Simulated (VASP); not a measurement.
Si10NO24 (a cell with a defect): single point with PBE

Si10NO24 (a cell with a defect):

```
Si N O
1.0
    -2.51041    4.34816    5.50927
     5.02082    0.00000    5.50927
     5.02082    8.69631    0.00000
Si N O
10 1 24
Direct
  0.40355 0.91213 0.04704
  0.99857 0.98797 0.27251
  0.49896 0.49043 0.01056
  0.10253 0.54969 0.45175
  0.59824 0.06316 0.20516
  0.40062 0.95631 0.53589
  0.89355 0.42424 0.78538
  0.99904 0.00136 0.76334
  0.09752 0.57335 0.94856
  0.59560 0.06973 0.71524
  0.89771 0.54004 0.25208
  0.05967 0.50961 0.28522
  0.56400 0.95637 0.10079
  0.06632 0.78444 0.39264
  0.57980 0.29513 0.12615
  0.18120 0.00968 0.12515
  0.73890 0.56467 0.33182
  0.31658 0.42060 0.44166
  0.81851 0.96120 0.22612
  0.43305 0.67702 0.07929
  0.94037 0.16950 0.34218
  0.43227 0.03280 0.35997
  0.91554 0.53852 0.11387
  0.03733 0.47947 0.85185
  0.56089 0.00715 0.58712
  0.07424 0.80717 0.88739
  0.54296 0.30710 0.69381
  0.17341 0.04283 0.61584
  0.66946 0.52693 0.85814
  0.30873 0.46234 0.97854
  0.82084 0.96222 0.72556
  0.45208 0.71517 0.59213
  0.92610 0.18681 0.83489
  0.43796 0.00341 0.87019
  0.94034 0.50019 0.60706
```

| Quantity | Value |
| --- | --- |
| Program | VASP 6.6.1 |
| Task | single point |
| Functional | PBE |
| Potentials or basis | VASP PAW PBE potentials, release 64 (Si, N, O) |
| Cutoff | 520 eV |
| k mesh | 1 × 1 × 1, shifted |
| Occupations | gaussian, width 0.01 eV |
| Spin | collinear spin |
| Fixed moment | 1 μB |
| Dipole correction | no |
| Further INCAR settings | LREAL = Auto; ALGO = Normal; EDIFF = 1e-06; NBANDS = 122 |

```json
{
 "Pressure": "0.3 GPa",
 "Largest force": "0.896 eV/Å",
 "Net moment": "1.00 μB per cell",
 "Site moments": "Si -0.00, -0.01, +0.01, +0.00 (each value once); N -0.00; O +0.00, +0.04, -0.00, +0.03, +0.25, +0.01, +0.42, -0.01, -0.05, +0.65, -0.65, +0.08, +0.02 (each value once) μB",
 "Valence electrons inside the program's atomic spheres": "Si 1.62, 1.64, 1.61, 1.63, 1.59 (each value once); N 3.79; O 5.07, 5.23, 5.22, 5.24, 5.09, 5.00, 4.98, 5.21, 4.89 (each value once)"
}
```

Forces in eV/Å, atoms in the order of the input:
```
Si   0.001 -0.008 -0.004
Si  -0.060 -0.013 -0.019
Si   0.002  0.005 -0.016
Si   0.074 -0.084 -0.058
Si  -0.005 -0.007  0.006
Si   0.050 -0.058  0.053
Si   0.008  0.012  0.018
Si  -0.002  0.027 -0.013
Si  -0.026  0.009 -0.048
Si  -0.076 -0.006 -0.054
N   -0.488 -0.077  0.337
O   -0.064  0.223  0.159
O    0.009  0.000  0.001
O   -0.004 -0.027  0.007
O   -0.011 -0.011 -0.014
O    0.003  0.013 -0.022
O    0.697  0.002 -0.563
O   -0.130  0.091  0.047
O   -0.003  0.014  0.008
O    0.002  0.001  0.010
O    0.095  0.015  0.051
O   -0.017  0.012 -0.007
O   -0.117 -0.131  0.077
O    0.013 -0.028 -0.011
O    0.015 -0.005 -0.002
O    0.011 -0.026  0.007
O    0.087 -0.016  0.062
O   -0.006  0.014  0.005
O    0.003  0.004 -0.002
O    0.008  0.031  0.020
O    0.018 -0.008  0.004
O   -0.067  0.046 -0.057
O   -0.007 -0.013  0.003
O   -0.012  0.007  0.010
O    0.001 -0.009  0.006
```

Stress tensor (GPa, compression positive):
```
 0.73 -1.24  0.62
-1.24 -0.91 -0.27
 0.62 -0.27  1.02
```

Wall time 72 min on 1 thread of Oxide Virtual Turin-like Processor, on a shared host, peak memory 0.76 GiB.

Caveat: the k points lie up to 0.92 Å⁻¹ apart, too coarse for converged energies, forces and pressures; the standard files for N, O and F lose accuracy on very short bonds; the total moment is fixed, so each spin has its own Fermi level and the state may be an excited one.
